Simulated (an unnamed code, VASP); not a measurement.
Two plane-wave programs on AlP

```
Al P
1.0
     0.00000    2.73648    2.73648
     2.73648    0.00000    2.73648
     2.73648    2.73648    0.00000
Al P
1 1
Direct
  0.00000 0.00000 0.00000
  0.25000 0.25000 0.25000
```

Alike in both runs: task single point; functional LDA; k mesh 6 × 6 × 6; occupations gaussian, width 0.1 eV; no spin polarisation.

|  | VASP | unnamed code |
| --- | --- | --- |
| version | VASP 6.6.1 | unnamed code |
| potentials or method | VASP PAW LDA potentials, release 64 (Al, P), cutoff 500 eV | scalar-relativistic, plane waves, PAW |
| valence electrons in the cell | 8 | 8 |

```tsv
	VASP	unnamed code	unnamed code less VASP
gap on the k mesh at the Fermi level (eV)	1.45	1.46	+0.004
least direct gap on the mesh (eV)	3.06	3.04	-0.016
pressure (GPa)	-1.8	-1.8	-0.05
```

LDA's correlation is that of Perdew and Zunger in VASP and of Perdew and Wang (1992) in the unnamed code.

Cost of the runs:

|  | VASP | unnamed code |
| --- | --- | --- |
| wall time | not given | 0.49 s |
| run on | 1 core | 2 threads |
| processor | AMD EPYC 9R14 (Zen 4) | Intel Xeon Platinum 8488C (Sapphire Rapids) |
| launch command | `mpirun -np 1 vasp_std > vasp.out` | `dft run input.yaml --threads 2 --pin off --max-ram 5120MiB --backend cpu --events-out ev --progress --plain --runs-dir out` |

Each time is that of a single run on a shared host, so it is rough. A time includes anything else that the run computed. The unnamed code was a development build.
